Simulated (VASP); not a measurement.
# Mg2ZnO3 (P1) in VASP: single point with r2SCAN

Aim: the single point of Mg2ZnO3 with r2SCAN.

All numbers are computed with VASP 6.6.1; they aren't measurements. Logs are shortened: lines on timing, memory, paths and dates and some standing lists are left out, and cuts for length are marked.

## (1) The cell of the first run

The typed cell holds 6 atoms: a = 3.033 Å, b = 3.033 Å, c = 7.403 Å, α = 90.00°, β = 90.00°, γ = 120.00°.

## (2) Single point, r2SCAN

Input file POSCAR:

```
Mg2ZnO3
1.0
    3.0329990000      0.0000000000      0.0000000000
   -1.5164990000      2.6266540000      0.0000000000
    0.0000000000      0.0000000000      7.4033160000
Mg Zn O
2 1 3
Direct
    0.3333333333      0.6666666667      0.6658000000
    0.7326080006      0.3333333333      0.3342000000
    0.0000000000      0.0000000000      0.0000000000
    0.3333333333      0.6666666667      0.1726190000
    0.6666666667      0.3333333333      0.8273810000
    0.0000000000      0.0000000000      0.5000000000
```

Input file INCAR.step1:

```
PREC = Accurate ; ENCUT = 660
ISMEAR = 0 ; SIGMA = 0.01
LREAL = F ; LASPH = T
NELM = 120 ; NBANDS = 26
GGA = PE ; ALGO = Normal
EDIFF = 1E-5 ; LWAVE = T
LCHARG = F ; GGA_COMPAT = F
```

Input file INCAR.step2:

```
PREC = Accurate ; ENCUT = 660
EDIFF = 1E-6 ; ISMEAR = 0
SIGMA = 0.01 ; LREAL = F
LASPH = T ; NELM = 120
ALGO = Normal ; ISIF = 2
LWAVE = F ; LCHARG = F
METAGGA = R2SCAN ; LMIXTAU = T
NBANDS = 26 ; ISTART = 1
GGA_COMPAT = F
```

Input file KPOINTS:

```
regular mesh
0
Gamma
  12 12 4
```

Potentials or basis: VASP PAW PBE potentials, release 64 (Mg, Zn, O).

Launch:

```bash
$ cat potpaw_PBE.64/Mg/POTCAR potpaw_PBE.64/Zn/POTCAR potpaw_PBE.64/O/POTCAR > POTCAR
$ cp INCAR.step1 INCAR
$ mpirun -np 1 vasp_std > vasp.out
$ cp INCAR.step2 INCAR
$ mpirun -np 1 vasp_std > vasp.out
```

OUTCAR:

```text
PREC = Accurate
   ENCUT = 660
   EDIFF = 1E-6
   ISMEAR = 0
   LREAL = F
   LASPH = T
   NELM = 120
   ISIF = 2
   METAGGA = R2SCAN
   ISTART = 1

 ion  position               nearest neighbor table
   1  0.333  0.667  0.666-   5 2.12   5 2.12   5 2.12   6 2.14   6 2.14   6 2.14   2 2.92   2 3.02
                             3 3.03   3 3.03   3 3.03   2 3.12
   2  0.733  0.333  0.334-   4 1.98   6 2.00   4 2.13   6 2.15   4 2.27   6 2.28   1 2.92   3 2.94
                             1 3.02   3 3.04   1 3.12   3 3.14
   3  0.000  0.000  0.000-   4 2.17   5 2.17   4 2.17   5 2.17   5 2.17   4 2.17   2 2.94   1 3.03
                             1 3.03   1 3.03   2 3.04   2 3.14
   4  0.333  0.667  0.173-   2 1.98   2 2.13   3 2.17   3 2.17   3 2.17   2 2.27
   5  0.667  0.333  0.827-   1 2.12   1 2.12   1 2.12   3 2.17   3 2.17   3 2.17
   6  0.000  0.000  0.500-   2 2.00   1 2.14   1 2.14   1 2.14   2 2.15   2 2.28

  LATTYP: Found a hexagonal cell.
 ALAT       =     3.0329990000
 C/A-ratio  =     2.4409226643

  Lattice vectors:

 A1 = (   3.0329990000,   0.0000000000,   0.0000000000)
 A2 = (  -1.5164990000,   2.6266540000,   0.0000000000)
 A3 = (   0.0000000000,   0.0000000000,   7.4033160000)

Analysis of symmetry for initial positions (statically):
=====================================================================
 Subroutine PRICEL returns:
 Original cell was already a primitive cell.

 Routine SETGRP: Setting up the symmetry group for a
 hexagonal supercell.

 Subroutine GETGRP returns: Found  1 space group operations
 (whereof  1 operations were pure point group operations)
 out of a pool of 24 trial point group operations.

The static configuration has the point symmetry C_1 .

Analysis of symmetry for dynamics (positions and initial velocities):
=====================================================================
 Subroutine PRICEL returns:
 Original cell was already a primitive cell.

 Routine SETGRP: Setting up the symmetry group for a
 hexagonal supercell.

 Subroutine GETGRP returns: Found  1 space group operations
 (whereof  1 operations were pure point group operations)
 out of a pool of 24 trial point group operations.

The dynamic configuration has the point symmetry C_1 .

 Subroutine INISYM returns: Found  1 space group operations
 (whereof  1 operations are pure point group operations),
 and found     1 'primitive' translations

[... 106 lines left out ...]
   IBRION =     -1    ionic relax: 0-MD 1-quasi-New 2-CG
   NFREE  =      0    steps in history (QN), initial steepest desc. (CG)
   ISIF   =      2    stress and relaxation
   ISYM   =      2    0-nonsym 1-usesym 2-fastsym
   POTIM  = 0.5000    time-step for ionic-motion
   TEBEG  =    0.0;   TEEND  =   0.0 temperature during run
   PSTRESS=    0.0 pullay stress
   NELECT =      34.0000    total number of electrons
   NUPDOWN=      -1.0000    fix difference up-down
   EMIN   =  10.00;   EMAX   =-10.00  energy-range for DOS
   EFERMI =   0.00;   METHOD = LEGACY
   ISMEAR =     0;   SIGMA  =   0.01  broadening in eV -4-tet -1-fermi 0-gaus
   EFERMI_NEDOS =   21; number of points for ismear=-14 and -15
   IALGO  =     38    algorithm
   IMIX   =      4    mixing-type and parameters
     AMIX     =   0.40;   BMIX     =  1.00
     AMIX_MAG =   1.60;   BMIX_MAG =  1.00
  volume/ion in A,a.u.               =       9.83        66.34
  Fermi-wavevector in a.u.,A,eV,Ry     =   1.362492  2.574737 25.257648  1.856385
  Thomas-Fermi vector in A             =   2.488977
   LORBIT       =      0    0 simple, 1 ext, 2 COOP (PROOUT), +10 PAW based schemes
   METAGGA = R2SCAN    functional components
   LHFCALC =     F    Hartree Fock is set to
   AEXX    =    0.0000 exact exchange contribution
   IVDW    =     0    specifies the selected vdW correction
   LEPSILON=     F    determine dielectric tensor
   LRPA    =     F    only Hartree local field effects (RPA)
 non-spin polarized calculation
 Gauss-broadening in eV      SIGMA  =   0.01
  energy-cutoff  :      660.00
  volume of cell :       58.98
 maximum number of plane-waves:      2288
 NGX is ok and might be reduce to    28

 number of electron      34.0000010 magnetization

 Free energy of the ion-electron system (eV)
  ---------------------------------------------------
  ext. energy  EPLUGINS =         0.00000000
  ---------------------------------------------------
  free energy    TOTEN  =       -50.13302049 eV

  energy without entropy =      -50.13302049  energy(sigma->0) =      -50.13302049

 E-fermi :   2.5531     XC(G=0): -11.9037

 val. band max:        2.4244691150   @ k =   0.0000   0.0000   0.5000
 cond. band min:       5.9713681179   @ k =   0.0000   0.0000   0.0000
 fundamental gap:      3.5468990028
 Fermi energy:         2.5530511283

 k-point     1 :       0.0000    0.0000    0.0000
  band No.  band energies     occupation
      1     -16.1073      2.00000
      2     -15.3416      2.00000
      3     -15.1090      2.00000
      4      -3.0952      2.00000
      5      -2.3931      2.00000
      6      -2.3765      2.00000
[... 685 lines left out ...]
     25      16.5207      0.00000
     26      18.3054      0.00000

 [... further k-points ...]

------------------------ aborting loop because EDIFF is reached ----------------------------------------

  FORCE on cell =-STRESS in cart. coord.  units (eV):
  Direction    XX          YY          ZZ          XY          YZ          ZX
  --------------------------------------------------------------------------------------
  -------------------------------------------------------------------------------------
  Total       -2.1683868     -2.5165415     -2.0363312      0.1630785     -0.3605157     -0.0482667
  in kB      -58.9041531    -68.3617633    -55.3168662      4.4300231     -9.7933968     -1.3111639
  external PRESSURE =     -60.8609275 kB  Pullay stress =       0.0000000 kB

 VOLUME and BASIS-vectors are now :
 -----------------------------------------------------------------------------
  energy-cutoff  :      660.00
  volume of cell :       58.98
      direct lattice vectors                 reciprocal lattice vectors
     3.032999000  0.000000000  0.000000000     0.329706670  0.190356185  0.000000000
    -1.516499000  2.626654000  0.000000000     0.000000000  0.380712496  0.000000000
     0.000000000  0.000000000  7.403316000     0.000000000  0.000000000  0.135074607

 POSITION                                       TOTAL-FORCE (eV/Angst)
 -----------------------------------------------------------------------------------
      0.00000      1.75110      4.92913         0.061159      0.013512     -0.008923
      1.71650      0.87555      2.47419        -1.109646     -0.030082      0.040087
      0.00000      0.00000      0.00000         0.053341     -0.013850     -0.007741
      0.00000      1.75110      1.27795         0.524060      0.194019     -0.276085
      1.51650      0.87555      6.12536         0.007888     -0.000437      0.048502
      0.00000      0.00000      3.70166         0.463198     -0.163161      0.204160
 -----------------------------------------------------------------------------------
    total drift:                                0.001069     -0.000123      0.000693

  FREE ENERGIE OF THE ION-ELECTRON SYSTEM (eV)
  ---------------------------------------------------
  free  energy   TOTEN  =       -50.1330204880 eV

  energy  without entropy=      -50.1330204880  energy(sigma->0) =      -50.13302049
```

OUTCAR.step1:

```text
PREC = Accurate
   ENCUT = 660
   ISMEAR = 0
   LREAL = F
[... 937 lines left out ...]
      0.00000      0.00000      0.00000         0.052939     -0.013935     -0.007135
      0.00000      1.75110      1.27795         0.523649      0.194814     -0.170088
      1.51650      0.87555      6.12536         0.008399     -0.000470     -0.055548
      0.00000      0.00000      3.70166         0.465761     -0.163862      0.202638
 -----------------------------------------------------------------------------------
    total drift:                               -0.000811     -0.000042      0.000027

  FREE ENERGIE OF THE ION-ELECTRON SYSTEM (eV)
  ---------------------------------------------------
  free  energy   TOTEN  =       -32.3714389498 eV

  energy  without entropy=      -32.3714389498  energy(sigma->0) =      -32.37143895
```

OSZICAR.step1:

```text
N       E                     dE             d eps       ncg     rms          rms(c)
DAV:   1     0.309545894508E+03    0.30955E+03   -0.19201E+04 15242   0.181E+03
DAV:   2    -0.213256344562E+01   -0.31168E+03   -0.28423E+03 16078   0.407E+02
DAV:   3    -0.366481615638E+02   -0.34516E+02   -0.34051E+02 18536   0.133E+02
DAV:   4    -0.373442089051E+02   -0.69605E+00   -0.69438E+00 17414   0.190E+01
DAV:   5    -0.373489399446E+02   -0.47310E-02   -0.47303E-02 17480   0.171E+00    0.136E+01
DAV:   6    -0.323365486946E+02    0.50124E+01   -0.13403E+01 22622   0.615E+01    0.688E+00
DAV:   7    -0.324179391871E+02   -0.81390E-01   -0.20454E+00 15994   0.120E+01    0.429E+00
DAV:   8    -0.323946760250E+02    0.23263E-01   -0.35123E-01 18726   0.566E+00    0.107E+00
DAV:   9    -0.323710030019E+02    0.23673E-01   -0.60207E-02 22600   0.372E+00    0.295E-01
DAV:  10    -0.323713519046E+02   -0.34890E-03   -0.20960E-02 15788   0.972E-01    0.970E-02
DAV:  11    -0.323713981229E+02   -0.46218E-04   -0.50024E-04 20270   0.328E-01    0.344E-02
DAV:  12    -0.323714417978E+02   -0.43675E-04   -0.13785E-04 21088   0.218E-01    0.182E-02
DAV:  13    -0.323714389498E+02    0.28481E-05   -0.20178E-05 11898   0.895E-02
   1 F= -.32371439E+02 E0= -.32371439E+02  d E =-.298893E-80
```

Wall time 30 min (1 thread of Oxide Virtual Turin-like, shared host); peak memory 0.66 GiB.

What came out:

```yaml
Free_energy: -50.1330 eV
Pressure: -6.1 GPa
Largest_force: 1.111 eV/Å
Band_gap_on_the_k_mesh: 3.55 eV (least direct gap 3.61 eV)
```

Forces in eV/Å, atoms in the order of the input:
```
Mg   0.061  0.014 -0.009
Mg  -1.110 -0.030  0.040
Zn   0.053 -0.014 -0.008
O    0.524  0.194 -0.276
O    0.008  0.000  0.049
O    0.463 -0.163  0.204
```

Caveat: the cell stands under tension; the PAW data sets were made with another functional, which shifts forces and pressure a little. A k mesh can miss the band edges.
